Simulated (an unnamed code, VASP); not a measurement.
# Two plane-wave programs on CoO

Contents of INCAR:

```
PREC     = Accurate       # precision mode
ENCUT    = 700            # plane-wave cutoff, eV
EDIFF    = 1E-6           # SCF threshold, eV
ISMEAR   = -1             # smearing method
SIGMA    = 0.05           # smearing width, eV
LREAL    = F              # projectors in reciprocal space
LASPH    = T              # aspherical terms in the spheres
NELM     = 200            # most SCF steps
ALGO     = Normal         # electronic algorithm
ISIF     = 2              # what is computed and relaxed
LWAVE    = F              # write WAVECAR
LCHARG   = F              # write CHGCAR
ISPIN    = 2              # spin polarisation
MAGMOM   = 2 0            # initial moments
LORBIT   = 11             # projections on sites
LMAXMIX  = 4              # l up to which the mixer works
LDAU     = T              # DFT+U
LDAUTYPE = 2            
LDAUL    = 2 -1           # shell
LDAUU    = 3 0            # U, eV
LDAUJ    = 0 0          
LDAUPRINT= 1            
GGA      = PS             # functional
NBANDS   = 22             # bands
GGA_COMPAT= F
```

The input KPOINTS:

```
regular mesh
0
Gamma
  10 10 10
```

File POSCAR:

```
CoO
1.0
    1.6022198417      0.9250420569      2.5664708903
   -1.6022198417      0.9250420569      2.5664708903
    0.0000000000     -1.8500841138      2.5664708903
Co O
1 1
Direct
    0.9989783200      0.9989783200      0.9989783200
    0.7510210300      0.7510210300      0.7510210300
```

The input input.yaml:

```yaml
crystal:
  lattice:
    - [1.6022198417, 0.9250420569, 2.5664708903]
    - [-1.6022198417, 0.9250420569, 2.5664708903]
    - [0.0, -1.8500841138, 2.5664708903]
  atoms:
    - { symbol: Co, position: [0.99897832, 0.99897832, 0.99897832], spin: 2.0 }
    - { symbol: O, position: [0.75102103, 0.75102103, 0.75102103] }
hamiltonian:
  xc: pbesol
  pseudopotentials: { kind: paw }
  hubbard: { sites: [{ species: Co, l: d, u_eff: 3.0 }] }
magnetization:
  spin_polarized: true
kpoints:
  mp_grid: { grid: [10, 10, 10] }
scf:
  occupations: { method: fermi_dirac, width: 0.05 }
  n_extra_bands: 6
output:
  forces: true
  stress: true
  eigenvalues: true
  dos: { projected: true, de: 0.05, nscf_kmesh: { grid: [15, 15, 15] } }
```

Alike in both runs: functional PBEsol; k mesh 10 × 10 × 10; occupations fermi-dirac, width 0.05 eV; collinear spin; Hubbard terms Co d U = 3.0 eV.

|  | VASP | unnamed code |
| --- | --- | --- |
| version | VASP 6.6.1 | unnamed code |
| potentials or method | VASP PAW PBE potentials, release 64 (Co_sv, O) | unnamed-code PAW |
| plane-wave cutoff (eV) | 700 | 420 |
| valence electrons in the cell | 23 | 23 |
| task | single point | projected density of states |

```tsv
	VASP	unnamed code	unnamed code less VASP
gap on the k mesh at the Fermi level (eV)	0.16	0.17	+0.017
least direct gap on the mesh (eV)	0.16	0.17	+0.017
pressure (GPa)	4.3	6.1	+1.76
traceless stress, the component that is largest in VASP (GPa)	4.63	4.74	+0.106
rms of the force components (eV/Å)	0.225	0.234	+0.0091
net moment per atom (μB)	1.50	1.50	+0.001
size of the moment on the site where the two differ most (μB)	2.57	2.39	-0.182
```

VASP's potentials were made for PBE, not for PBEsol. Site moments also hang on the region over which each program counts them. The programs project onto different local orbitals, so the same U acts differently, and such runs can settle in different states. Atom by atom the forces differ by 0.009 eV/Å (rms over components).

Noted on the unnamed code's run: the magnetic or orbital state may not be the lowest.

Time and hardware:

- unnamed code: 25 s of wall time on 2 threads of an Intel Xeon Platinum 8375C (Ice Lake), started by `dft run input.yaml --threads 2 --pin off --max-ram 5632MiB --backend cpu --events-out ev --progress --plain --runs-dir out`.

Each run was timed once on a host shared with other jobs, which can slow it. A time includes anything else that the run computed. The unnamed code was a development build.
